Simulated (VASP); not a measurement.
LaO2F2:

```xyz
5
Lattice="-1.9550 1.9550 4.7069 1.9550 -1.9550 4.7069 1.9550 1.9550 -4.7069" Properties=species:S:1:pos:R:3 pbc="T T T"
La    0.0000    0.0000    0.0000
O     1.9550    0.0000    2.3534
O     0.0000    1.9550    2.3534
F     0.0000    0.0000    5.9096
F     0.0000    0.0000    3.5041
```

The cell was generated, and may not be a known phase.

```yaml
Program: VASP 6.6.1
Task: relaxation of cell and atoms
Functional: PBE
Potentials_or_basis: VASP PAW PBE potentials, release 64 (La, O, F)
Cutoff: 600 eV
k_mesh: 6 × 6 × 6
Occupations: gaussian, width 0.1 eV
Spin: no spin polarisation
```

At the start: pressure -9.6 GPa; volume 14.39 Å³/atom.

Where does the relaxation end?

Over 28 steps the energy falls by 647.6 meV/atom and the volume is 13.37 Å³/atom (-7.1 %); space group I4/mmm (No. 139, to 0.1 Å) before and after.

Step by step:
| step | energy change (eV) | largest force (eV/Å) | pressure (GPa) | volume (Å³) |
| --- | --- | --- | --- | --- |
| 1 | 0.0000 | 2.2092 | -9.58 | 71.96 |
| 2 | -0.9325 | 0.8912 | -1.62 | 63.26 |
| 3 | -1.0131 | 0.0149 | 3.79 | 60.27 |
| 4 | -1.0137 | 0.1029 | 3.12 | 60.58 |
| 5 | -1.0995 | 0.5076 | 0.69 | 62.22 |
| 6 | -1.1326 | 1.9273 | -2.99 | 66.11 |
| 7 | -1.1519 | 1.3551 | -1.86 | 64.55 |
| 8 | -1.1962 | 1.4649 | -2.34 | 64.98 |
| 9 | -1.3297 | 1.8573 | -3.47 | 66.19 |
| 10 | -1.5163 | 2.6804 | -4.55 | 68.23 |
| 11 | -1.6131 | 2.7367 | -4.63 | 68.31 |
| 12 | -1.9021 | 3.4265 | -4.17 | 68.46 |
| 13 | -2.3138 | 3.2191 | 0.96 | 68.28 |
| 14 | -2.4709 | 1.1735 | 3.05 | 68.57 |
| 15 | -2.4710 | 1.1202 | 3.09 | 68.57 |
| 16 | -2.6869 | 0.9678 | 1.15 | 69.00 |
| 17 | -3.0718 | 0.7464 | -3.53 | 70.17 |
| 18 | -2.9438 | 0.6840 | -7.96 | 72.00 |
| 19 | -3.1462 | 0.6651 | -5.67 | 70.92 |
| 20 | -3.1461 | 0.6630 | -5.43 | 70.85 |
| 21 | -3.2022 | 0.3766 | -3.54 | 69.38 |
| 22 | -3.2363 | 0.0521 | -0.49 | 67.36 |
| 23 | -3.2367 | 0.1066 | -0.10 | 67.12 |
| 24 | -3.2367 | 0.0898 | -0.20 | 67.19 |
| 25 | -3.2374 | 0.0568 | -0.23 | 67.11 |
| 26 | -3.2377 | 0.0106 | -0.28 | 66.93 |
| 27 | -3.2378 | 0.0106 | -0.27 | 66.98 |
| 28 | -3.2379 | 0.0170 | -0.08 | 66.83 |

Final structure:
```
La O F
1.0
    -2.20132    2.20132    3.44785
     2.20132   -2.20132    3.44785
     2.20132    2.20132   -3.44785
La O F
1 2 2
Cartesian
  0.0000 0.0000 0.0000
  2.2013 0.0000 1.7239
  0.0000 2.2013 1.7239
  0.0000 0.0000 4.6416
  0.0000 0.0000 2.2541
```

Caveat: an odd number of electrons without spin polarisation forces a metal; a magnetic or distorted state may lie lower.

Time and hardware: the PBE cell relaxation behind this (5 atoms in its input) needed 16 min (wall time) on one MPI rank of Intel Xeon 6975P-C (Granite Rapids). Launch command: `mpirun -np 1 vasp_std > vasp.out`. The host was shared with other jobs.
